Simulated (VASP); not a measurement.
# CuPd4 in VASP: notebook

The runs below take CuPd4 through single point, with RPBE.

Everything below comes from runs of VASP 6.6.1. Logs are shortened: lines on timing, memory, paths and dates and some standing lists are left out, and cuts for length are marked.

## Step 1: The cell of the first run

The cell holds a slab with vacuum, 5 atoms: a = 2.814 Å, b = 2.814 Å, c = 25.893 Å, α = 90.00°, β = 90.00°, γ = 120.00°.

## Step 2: Single point, RPBE

The input, INCAR:

```
PREC = Accurate
ENCUT = 520
EDIFF = 1E-6
ISMEAR = 0
SIGMA = 0.1
LREAL = F
LASPH = T
NELM = 120
ALGO = Normal
ISIF = 2
LWAVE = F
LCHARG = F
LDIPOL = T
IDIPOL = 3
DIPOL = 0.5 0.5 0.507
GGA = RP
NBANDS = 34
GGA_COMPAT = F
NELMDL = -8
```

The input, KPOINTS:

```
regular mesh
0
Gamma
  12 12 1
```

The input, POSCAR:

```
CuPd4
1.0
    2.8139136283      0.0000000000      0.0000000000
   -1.4069568142      2.4369206862      0.0000000000
    0.0000000000      0.0000000000     25.8926525696
Pd Cu
4 1
Direct
    0.6666666667      0.3333333333      0.3282784557
    0.3333333333      0.6666666667      0.4170121553
    0.0000000000      0.0000000000      0.5054263891
    0.6666666667      0.3333333333      0.5945550576
    0.6666666667      0.3333333333      0.6911725121
```

Potentials or basis: VASP PAW PBE potentials, release 64 (Pd, Cu).

Launch:

```sh
> cat potpaw_PBE.64/Pd/POTCAR potpaw_PBE.64/Cu/POTCAR > POTCAR
> mpirun -np 1 vasp_std > vasp.out
```

OUTCAR:

```text
PREC = Accurate
   ENCUT = 520
   EDIFF = 1E-6
   ISMEAR = 0
   LREAL = F
   LASPH = T
   NELM = 120
   ISIF = 2
   GGA = RP
   NELMDL = -8

 ion  position               nearest neighbor table
   1  0.667  0.333  0.328-   2 2.81   2 2.81   2 2.81
   2  0.333  0.667  0.417-   3 2.81   3 2.81   3 2.81   1 2.81   1 2.81   1 2.81
   3  0.000  0.000  0.505-   2 2.81   2 2.81   2 2.81   4 2.82   4 2.82   4 2.82
   4  0.667  0.333  0.595-   5 2.50   3 2.82   3 2.82   3 2.82
   5  0.667  0.333  0.691-   4 2.50

  LATTYP: Found a hexagonal cell.
 ALAT       =     2.8139136283
 C/A-ratio  =     9.2016515039

  Lattice vectors:

 A1 = (   2.8139136283,   0.0000000000,   0.0000000000)
 A2 = (  -1.4069568142,   2.4369206862,   0.0000000000)
 A3 = (   0.0000000000,   0.0000000000,  25.8926525696)

Analysis of symmetry for initial positions (statically):
=====================================================================
 Subroutine PRICEL returns:
 Original cell was already a primitive cell.

 Routine SETGRP: Setting up the symmetry group for a
 hexagonal supercell.

 Subroutine GETGRP returns: Found  6 space group operations
 (whereof  6 operations were pure point group operations)
 out of a pool of 24 trial point group operations.

The static configuration has the point symmetry C_3v.

Analysis of symmetry for dynamics (positions and initial velocities):
=====================================================================
 Subroutine PRICEL returns:
 Original cell was already a primitive cell.

 Routine SETGRP: Setting up the symmetry group for a
 hexagonal supercell.

 Subroutine GETGRP returns: Found  6 space group operations
 (whereof  6 operations were pure point group operations)
 out of a pool of 24 trial point group operations.

The dynamic configuration has the point symmetry C_3v.

 Subroutine INISYM returns: Found  6 space group operations
 (whereof  6 operations are pure point group operations),
 and found     1 'primitive' translations

----------------------------------------------------------------------------------------

                                     Primitive cell

  volume of cell :     177.5533

  direct lattice vectors                    reciprocal lattice vectors
     2.813913628  0.000000000  0.000000000     0.355376935  0.205176969  0.000000000
    -1.406956814  2.436920686  0.000000000     0.000000000  0.410353938  0.000000000
     0.000000000  0.000000000 25.892652570     0.000000000  0.000000000  0.038620995

  length of vectors
     2.813913628  2.813913628 25.892652570     0.410353938  0.410353938  0.038620995

  position of ions in fractional coordinates (direct lattice)
     0.666666667  0.333333333  0.328278456
     0.333333333  0.666666667  0.417012155
     0.000000000  0.000000000  0.505426389
     0.666666667  0.333333333  0.594555058
     0.666666667  0.333333333  0.691172512

  ion indices of the primitive-cell ions
   primitive index   ion index
                 1           1
                 2           2
                 3           3
                 4           4
                 5           5

----------------------------------------------------------------------------------------

 KPOINTS: regular mesh

Automatic generation of k-mesh.
 Grid dimensions read from file:
 generate k-points for:   12   12    1

 Generating k-lattice:

  Cartesian coordinates                     Fractional coordinates (reciprocal lattice)
     0.029614745  0.017098081  0.000000000     0.083333333 -0.000000000  0.000000000
     0.000000000  0.034196161  0.000000000     0.000000000  0.083333333  0.000000000
     0.000000000  0.000000000  0.038620995     0.000000000  0.000000000  1.000000000

  Length of vectors
     0.034196161  0.034196161  0.038620995

  Shift w.r.t. Gamma in fractional coordinates (k-lattice)
     0.000000000  0.000000000  0.000000000

 Subroutine IBZKPT returns following result:
 ===========================================

 Found     19 irreducible k-points:

 Following reciprocal coordinates:
            Coordinates               Weight
  0.000000  0.000000  0.000000      1.000000
  0.083333  0.000000  0.000000      6.000000
  0.166667  0.000000  0.000000      6.000000
  0.250000  0.000000  0.000000      6.000000
  0.333333  0.000000  0.000000      6.000000
  0.416667  0.000000  0.000000      6.000000
[... 11 lines left out ...]
  0.333333  0.250000  0.000000     12.000000
  0.333333  0.333333  0.000000      2.000000
   k-points           NKPTS =     19   k-points in BZ     NKDIM =     19   number of bands    NBANDS=     34
   number of dos      NEDOS =    301   number of ions     NIONS =      5
   total plane-waves  NPLWV = 112896
   dimension x,y,z NGX =    24 NGY =   24 NGZ =  196
   dimension x,y,z NGXF=    48 NGYF=   48 NGZF=  392
   ions per type =               4   1
   NGX,Y,Z   is equivalent  to a cutoff of  14.18, 14.18, 12.58 a.u.
   NGXF,Y,Z  is equivalent  to a cutoff of  28.36, 28.36, 25.17 a.u.
 SYSTEM =  unknown system
   PREC   = accura    normal or accurate (medium, high low for compatibility)
   ISTART =      0    job   : 0-new  1-cont  2-samecut
   ICHARG =      2    charge: 1-file 2-atom 10-const
   ISPIN  =      1    spin polarized calculation?
   LNONCOLLINEAR =      F non collinear calculations
   LSORBIT =      F    spin-orbit coupling
   LASPH  =      T    aspherical Exc in radial PAW
   ENCUT  =  520.0 eV  38.22 Ry    6.18 a.u.   5.23  5.23 48.14*2*pi/ulx,y,z
   NELM   =    120;   NELMIN=  2; NELMDL= -8     # of ELM steps
   EDIFF  = 0.1E-05   stopping-criterion for ELM
   LREAL  =      F    real-space projection
   EDIFFG = 0.1E-04   stopping-criterion for IOM
   NSW    =      0    number of steps for IOM
   IBRION =     -1    ionic relax: 0-MD 1-quasi-New 2-CG
   NFREE  =      0    steps in history (QN), initial steepest desc. (CG)
   ISIF   =      2    stress and relaxation
   ISYM   =      2    0-nonsym 1-usesym 2-fastsym
   POTIM  = 0.5000    time-step for ionic-motion
   TEBEG  =    0.0;   TEEND  =   0.0 temperature during run
   PSTRESS=    0.0 pullay stress
   NELECT =      51.0000    total number of electrons
   NUPDOWN=      -1.0000    fix difference up-down
   EMIN   =  10.00;   EMAX   =-10.00  energy-range for DOS
   EFERMI =   0.00;   METHOD = LEGACY
   ISMEAR =     0;   SIGMA  =   0.10  broadening in eV -4-tet -1-fermi 0-gaus
   EFERMI_NEDOS =   21; number of points for ismear=-14 and -15
   IALGO  =     38    algorithm
   IMIX   =      4    mixing-type and parameters
     AMIX     =   0.40;   BMIX     =  1.00
     AMIX_MAG =   1.60;   BMIX_MAG =  1.00
  volume/ion in A,a.u.               =      35.51       239.64
  Fermi-wavevector in a.u.,A,eV,Ry     =   1.080161  2.041209 15.874579  1.166749
  Thomas-Fermi vector in A             =   2.216145
   LORBIT       =      0    0 simple, 1 ext, 2 COOP (PROOUT), +10 PAW based schemes
   GGA     = RP    functional components
   LHFCALC =     F    Hartree Fock is set to
   AEXX    =    0.0000 exact exchange contribution
   IVDW    =     0    specifies the selected vdW correction
   LEPSILON=     F    determine dielectric tensor
   LRPA    =     F    only Hartree local field effects (RPA)
 non-spin polarized calculation
 Gauss-broadening in eV      SIGMA  =   0.10
  energy-cutoff  :      520.00
  volume of cell :      177.55
 maximum number of plane-waves:      4824
 NGX is ok and might be reduce to    24

 dipolmoment           0.000000      0.000000      0.000327 electrons x Angstroem

 number of electron      51.0000013 magnetization

 dipolmoment           0.000000      0.000000     -0.029701 electrons x Angstroem

 Free energy of the ion-electron system (eV)
  ---------------------------------------------------
  ext. energy  EPLUGINS =         0.00000000
  ---------------------------------------------------
  free energy    TOTEN  =       -20.45357097 eV

  energy without entropy =      -20.40533364  energy(sigma->0) =      -20.42945230

 E-fermi :   0.9807     XC(G=0):  -6.1666

 val. band max:        0.9776116834   @ k =   0.2500   0.1667   0.0000
 cond. band min:       0.9820368407   @ k =   0.3333   0.0833   0.0000
 fundamental gap:      0.0044251573
 Fermi energy:         0.9806586267

 k-point     1 :       0.0000    0.0000    0.0000
  band No.  band energies     occupation
      1      -5.2763      2.00000
      2      -4.5994      2.00000
      3      -3.8772      2.00000
      4      -3.5669      2.00000
      5      -3.3558      2.00000
      6      -1.9550      2.00000
[... 26 lines left out ...]
     33       5.8188      0.00000
     34       6.2127      0.00000

 k-point     2 :       0.0833    0.0000    0.0000
  band No.  band energies     occupation
      1      -5.0713      2.00000
      2      -4.4091      2.00000
      3      -3.6960      2.00000
      4      -3.4032      2.00000
      5      -3.1953      2.00000
      6      -1.9661      2.00000
[... 26 lines left out ...]
     33       6.0041      0.00000
     34       6.3720      0.00000

 k-point     3 :       0.1667    0.0000    0.0000
  band No.  band energies     occupation
      1      -4.5035      2.00000
      2      -3.8972      2.00000
      3      -3.2547      2.00000
      4      -3.0086      2.00000
      5      -2.8093      2.00000
      6      -2.0981      2.00000
[... 26 lines left out ...]
     33       6.5608      0.00000
     34       6.8408      0.00000

 k-point     4 :       0.2500    0.0000    0.0000
  band No.  band energies     occupation
      1      -3.7859      2.00000
      2      -3.3336      2.00000
      3      -3.0339      2.00000
      4      -2.7816      2.00000
      5      -2.5723      2.00000
      6      -2.3582      2.00000
[... 26 lines left out ...]
     33       7.4784      0.00000
     34       7.6023      0.00000

 k-point     5 :       0.3333    0.0000    0.0000
  band No.  band energies     occupation
      1      -3.4446      2.00000
      2      -3.3096      2.00000
      3      -3.0639      2.00000
      4      -2.9690      2.00000
      5      -2.7360      2.00000
      6      -2.4832      2.00000
[... 436 lines left out ...]
 k-point    17 :       0.2500    0.2500    0.0000
  band No.  band energies     occupation
      1      -2.9458      2.00000
      2      -2.9017      2.00000
      3      -2.6938      2.00000
      4      -2.4170      2.00000
      5      -2.3089      2.00000
      6      -2.2311      2.00000
[... 26 lines left out ...]
     33       8.6267      0.00000
     34       9.6093      0.00000

 k-point    18 :       0.3333    0.2500    0.0000
  band No.  band energies     occupation
      1      -2.9821      2.00000
      2      -2.7931      2.00000
      3      -2.6137      2.00000
      4      -2.4795      2.00000
      5      -2.3476      2.00000
      6      -2.1702      2.00000
[... 26 lines left out ...]
     33       8.4430      0.00000
     34       8.7652      0.00000

 k-point    19 :       0.3333    0.3333    0.0000
  band No.  band energies     occupation
      1      -2.7018      2.00000
      2      -2.6964      2.00000
      3      -2.6750      2.00000
      4      -2.3292      2.00000
      5      -2.2808      2.00000
      6      -2.1894      2.00000
[... 26 lines left out ...]
     33       8.1866      0.00000
     34       8.4121      0.00000

------------------------ aborting loop because EDIFF is reached ----------------------------------------

 vacuum level on the upper side and lower side of the slab       (xc-potential included)        -0.561         0.240

  FORCE on cell =-STRESS in cart. coord.  units (eV):
  Direction    XX          YY          ZZ          XY          YZ          ZX
  --------------------------------------------------------------------------------------
  -------------------------------------------------------------------------------------
  Total       -3.0275594     -3.0275594      0.0404631      0.0000000      0.0000000     -0.0000000
  in kB      -27.3196136    -27.3196136      0.3651246      0.0000000      0.0000000     -0.0000000
  external PRESSURE =     -18.0913675 kB  Pullay stress =       0.0000000 kB

 VOLUME and BASIS-vectors are now :
 -----------------------------------------------------------------------------
  energy-cutoff  :      520.00
  volume of cell :      177.55
      direct lattice vectors                 reciprocal lattice vectors
     2.813913628  0.000000000  0.000000000     0.355376935  0.205176969  0.000000000
    -1.406956814  2.436920686  0.000000000     0.000000000  0.410353938  0.000000000
     0.000000000  0.000000000 25.892652570     0.000000000  0.000000000  0.038620995

 POSITION                                       TOTAL-FORCE (eV/Angst)
 -----------------------------------------------------------------------------------
      1.40696      0.81231      8.50000         0.000000      0.000000     -0.019215
     -0.00000      1.62461     10.79755        -0.000000      0.000000      0.016120
      0.00000      0.00000     13.08683        -0.000000     -0.000000     -0.010908
      1.40696      0.81231     15.39461         0.000000      0.000000      0.015125
      1.40696      0.81231     17.89629         0.000000      0.000000     -0.001122
 -----------------------------------------------------------------------------------
    total drift:                               -0.000000      0.000000     -0.000617

  FREE ENERGIE OF THE ION-ELECTRON SYSTEM (eV)
  ---------------------------------------------------
  free  energy   TOTEN  =       -20.4535709681 eV

  energy  without entropy=      -20.4053336375  energy(sigma->0) =      -20.42945230

 vacuum level on the upper side and lower side of the slab         5.069         5.870
```

Wall time 8.7 min (1 thread of Intel Xeon (Emerald Rapids), shared host); peak memory 0.38 GiB.

What came out:

- Free energy: -20.4536 eV
- Largest force: 0.019 eV/Å
- Band gap on the k mesh: zero (an odd number of electrons rules out a gap without spin polarisation)

Forces on the atoms (eV/Å):
```
Pd   0.000  0.000 -0.019
Pd   0.000  0.000  0.016
Pd   0.000  0.000 -0.011
Pd   0.000  0.000  0.015
Cu   0.000  0.000 -0.001
```

Caveat: the PAW data sets were made with another functional, which shifts forces and pressure a little.

(Continued in part 2 of 2.)

The gap in the log of VASP goes by the Fermi energy; the results here count the filled bands.